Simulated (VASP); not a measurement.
# IrSe (P1) in VASP: single point with PBE

Aim: the single point of IrSe with PBE.

All numbers are computed with VASP 6.6.1; they aren't measurements. Logs are shortened: lines on timing, memory, paths and dates and some standing lists are left out, and cuts for length are marked.

## Step 1: The cell of the first run

The typed cell holds 2 atoms: a = 3.925 Å, b = 3.941 Å, c = 3.950 Å, α = 60.03°, β = 59.60°, γ = 60.08°.

## Step 2: Single point, PBE (atoms moved at random and the cell strained at random)

INCAR reads:

```
PREC = Accurate ; ENCUT = 520
EDIFF = 1E-7 ; ISMEAR = 0
SIGMA = 0.05 ; LREAL = F
LASPH = T ; NELM = 100
ALGO = Normal ; ISIF = 2
LWAVE = F ; LCHARG = F
GGA = PE ; NBANDS = 14
```

KPOINTS reads:

```
regular mesh
0
Gamma
  10 10 10
```

POSCAR reads:

```
IrSe
1.0
    0.0143280510      2.7866991169      2.7634306628
    2.7924215499     -0.0034818778      2.7812405915
    2.7871173081      2.7992048038      0.0018223640
Ir Se
1 1
Direct
   -0.0255567685      0.0167402291      0.0017717762
    0.2755567685      0.2332597709      0.2482282238
```

Potentials or basis: VASP PAW PBE potentials, release 64 (Ir, Se).

Started as:

```console
$ cat potpaw_PBE.64/Ir/POTCAR potpaw_PBE.64/Se/POTCAR > POTCAR
$ mpirun -np 1 vasp_std > vasp.out
```

OUTCAR:

```text
PREC = Accurate
   ENCUT = 520
   EDIFF = 1E-7
   ISMEAR = 0
   LREAL = F
   LASPH = T
   NELM = 100
   ISIF = 2
   GGA = PE

 ion  position               nearest neighbor table
   1  0.974  0.017  0.002-   2 2.23   2 2.43   2 2.46   2 2.53
   2  0.276  0.233  0.248-   1 2.23   1 2.43   1 2.46   1 2.53

  LATTYP: Found a triclinic cell.
 ALAT       =     6.8335234699
 B/A-ratio  =     0.5780525862
 C/A-ratio  =     0.8111345105
 COS(alpha) =     0.0009164608
 COS(beta)  =     0.4037499810
 COS(gamma) =     0.8686987088

  Lattice vectors:

 A1 = (  -2.8014453591,  -5.5859039207,  -2.7652530268)
 A2 = (  -2.7871173081,  -2.7992048038,  -0.0018223640)
 A3 = (  -0.0196322928,   0.0159875647,  -5.5428488903)

Analysis of symmetry for initial positions (statically):
=====================================================================
 Subroutine PRICEL returns:
 Original cell was already a primitive cell.

 Routine SETGRP: Setting up the symmetry group for a
 triclinic supercell.

 Subroutine GETGRP returns: Found  1 space group operations
 (whereof  1 operations were pure point group operations)
 out of a pool of  2 trial point group operations.

The static configuration has the point symmetry C_1 .

Analysis of symmetry for dynamics (positions and initial velocities):
=====================================================================
 Subroutine PRICEL returns:
 Original cell was already a primitive cell.

 Routine SETGRP: Setting up the symmetry group for a
 triclinic supercell.

 Subroutine GETGRP returns: Found  1 space group operations
 (whereof  1 operations were pure point group operations)
 out of a pool of  2 trial point group operations.

The dynamic configuration has the point symmetry C_1 .

 Subroutine INISYM returns: Found  1 space group operations
 (whereof  1 operations are pure point group operations),
 and found     1 'primitive' translations

----------------------------------------------------------------------------------------

                                     Primitive cell

  volume of cell :      43.1031

  direct lattice vectors                    reciprocal lattice vectors
     0.014328051  2.786699117  2.763430663    -0.180619649  0.179721491  0.181570760
     2.792421550 -0.003481878  2.781240592     0.179345069 -0.178687328  0.179262017
     2.787117308  2.799204804  0.001822364     0.180035799  0.178103478 -0.180536597

  length of vectors
[... 92 lines left out ...]
   PSTRESS=    0.0 pullay stress
   NELECT =      15.0000    total number of electrons
   NUPDOWN=      -1.0000    fix difference up-down
   EMIN   =  10.00;   EMAX   =-10.00  energy-range for DOS
   EFERMI =   0.00;   METHOD = LEGACY
   ISMEAR =     0;   SIGMA  =   0.05  broadening in eV -4-tet -1-fermi 0-gaus
   EFERMI_NEDOS =   21; number of points for ismear=-14 and -15
   IALGO  =     38    algorithm
   IMIX   =      4    mixing-type and parameters
     AMIX     =   0.40;   BMIX     =  1.00
     AMIX_MAG =   1.60;   BMIX_MAG =  1.00
  volume/ion in A,a.u.               =      21.55       145.44
  Fermi-wavevector in a.u.,A,eV,Ry     =   1.151514  2.176045 18.041100  1.325983
  Thomas-Fermi vector in A             =   2.288171
   LORBIT       =      0    0 simple, 1 ext, 2 COOP (PROOUT), +10 PAW based schemes
   GGA     = PE    functional components
   LHFCALC =     F    Hartree Fock is set to
   AEXX    =    0.0000 exact exchange contribution
   IVDW    =     0    specifies the selected vdW correction
   LEPSILON=     F    determine dielectric tensor
   LRPA    =     F    only Hartree local field effects (RPA)
 non-spin polarized calculation
 Gauss-broadening in eV      SIGMA  =   0.05
  energy-cutoff  :      520.00
  volume of cell :       43.10
 maximum number of plane-waves:      1187
 NGX is ok and might be reduce to    30
   NGX = 15   NGY = 15   NGZ = 15

 number of electron      15.0000000 magnetization

 Free energy of the ion-electron system (eV)
  ---------------------------------------------------
  ext. energy  EPLUGINS =         0.00000000
  ---------------------------------------------------
  free energy    TOTEN  =       -11.54997720 eV

  energy without entropy =      -11.54794774  energy(sigma->0) =      -11.54896247

 E-fermi :   5.3286     XC(G=0): -10.4706

 val. band max:        5.3283869341   @ k =   0.4000   0.1000   0.4000
 cond. band min:       5.3312992118   @ k =  -0.4000  -0.4000   0.4000
 fundamental gap:      0.0029122777
 Fermi energy:         5.3286365334

 k-point     1 :       0.0000    0.0000    0.0000
  band No.  band energies     occupation
      1     -10.2014      2.00000
      2      -0.8910      2.00000
      3      -0.5206      2.00000
      4      -0.2499      2.00000
      5       2.9171      2.00000
      6       2.9391      2.00000
      7       6.0148      0.00000
      8       7.9500      0.00000
      9       8.3629      0.00000
     10       8.9689      0.00000
     11      12.1288      0.00000
     12      12.2969      0.00000
     13      12.3196      0.00000
     14      16.6895      0.00000
[... 377 lines left out ...]
      1      -9.3582      2.00000
      2      -1.2843      2.00000
      3      -0.0553      2.00000
      4       0.1387      2.00000
      5       2.6980      2.00000
      6       2.7949      2.00000
      7       3.8788      2.00000
      8       5.0810      2.00000
      9       6.5252      0.00000
     10       9.8054      0.00000
     11      11.8464      0.00000
     12      13.7045      0.00000
     13      13.8363      0.00000
     14      17.3913      0.00000

 [... further k-points ...]

------------------------ aborting loop because EDIFF is reached ----------------------------------------

  FORCE on cell =-STRESS in cart. coord.  units (eV):
  Direction    XX          YY          ZZ          XY          YZ          ZX
  --------------------------------------------------------------------------------------
  -------------------------------------------------------------------------------------
  Total        0.8839956      0.7474300      1.0906108     -1.1287787      1.7166085     -2.0857946
  in kB       32.8588299     27.7825762     40.5388836    -41.9576167     63.8077221    -77.5306690
  external PRESSURE =      33.7267632 kB  Pullay stress =       0.0000000 kB

 VOLUME and BASIS-vectors are now :
 -----------------------------------------------------------------------------
  energy-cutoff  :      520.00
  volume of cell :       43.10
      direct lattice vectors                 reciprocal lattice vectors
     0.014328051  2.786699117  2.763430663    -0.180619649  0.179721491  0.181570760
     2.792421550 -0.003481878  2.781240592     0.179345069 -0.178687328  0.179262017
     2.787117308  2.799204804  0.001822364     0.180035799  0.178103478 -0.180536597

 POSITION                                       TOTAL-FORCE (eV/Angst)
 -----------------------------------------------------------------------------------
      0.06565      2.72038      2.73937        -1.542648      1.837640      1.163022
      1.34715      1.46192      1.41069         1.542648     -1.837640     -1.163022
 -----------------------------------------------------------------------------------
    total drift:                               -0.000018      0.000394      0.000052

  FREE ENERGIE OF THE ION-ELECTRON SYSTEM (eV)
  ---------------------------------------------------
  free  energy   TOTEN  =       -11.5499772030 eV

  energy  without entropy=      -11.5479477413  energy(sigma->0) =      -11.54896247
```

Wall time 2.8 min (1 thread of Intel Xeon 6975P-C (Granite Rapids), shared host); peak memory 0.46 GiB.

What came out:

- Free energy: -11.5500 eV
- Pressure: 3.4 GPa
- Largest force: 2.666 eV/Å

Forces in eV/Å, atoms in the order of the input:
```
Ir  -1.543  1.838  1.163
Se   1.543 -1.838 -1.163
```

Caveat: the cell differs from its parent crystal (atoms moved at random and the cell strained at random); spin-orbit coupling is left out, which moves the levels of the heavy elements; forces of over 1 eV/Å act on the atoms, so gaps and moduli don't describe the material at rest.
